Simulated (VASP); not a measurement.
Set up this calculation in VASP 6.6.1, as the native input.

* Task: single point
* Functional: PBE
* Potentials or basis: VASP PAW PBE potentials, release 64 (Si, B)
* Cutoff: 500 eV
* k mesh: 7 × 7 × 7
* Occupations: gaussian, width 0.2 eV
* Spin: no spin polarisation
* Dipole correction: no
* Further INCAR settings: ALGO = Normal; EDIFF = 1e-06; NBANDS = 10

The structure of SiB lies in POSCAR:

```
SiB
1.0
    0.0000000000      2.1590903981      2.1590903981
    2.1590903981      0.0000000000      2.1590903981
    2.1590903981      2.1590903981      0.0000000000
Si B
1 1
Direct
    0.0000000000      0.0000000000      0.0000000000
    0.5000000000      0.5000000000      0.5000000000
```

The cell was generated, and may not be a known phase.

The input as run:

INCAR

```
SYSTEM = SiB
PREC = Accurate
ENCUT = 500
EDIFF = 1E-6
ISMEAR = 0
SIGMA = 0.2
LREAL = .False.
LASPH = .True.
NELM = 120
ALGO = Normal
ISIF = 2
LWAVE = .False.
LCHARG = .False.
GGA = PE
NBANDS = 10
GGA_COMPAT = .False.
```

KPOINTS

```
Automatic mesh
0
Gamma
  7 7 7
  0 0 0
```

Potentials or basis: VASP PAW PBE potentials, release 64 (Si, B).

Command:

```bash
$ cat potpaw_PBE.64/Si/POTCAR potpaw_PBE.64/B/POTCAR > POTCAR
$ mpirun -np 1 vasp_std > vasp.out
```

Results of the run:

```
Pressure               : -0.2 GPa
Band gap on the k mesh : zero (an odd number of electrons rules out a gap without spin polarisation)
```

Caveat: the k points lie up to 0.36 Å⁻¹ apart, too coarse for converged energies and pressures of a metal; an odd number of electrons without spin polarisation forces a metal; a magnetic or distorted state may lie lower.

Wall time 6 s on 1 thread of Intel Xeon 8259CL (shared host), peak memory 0.13 GiB.
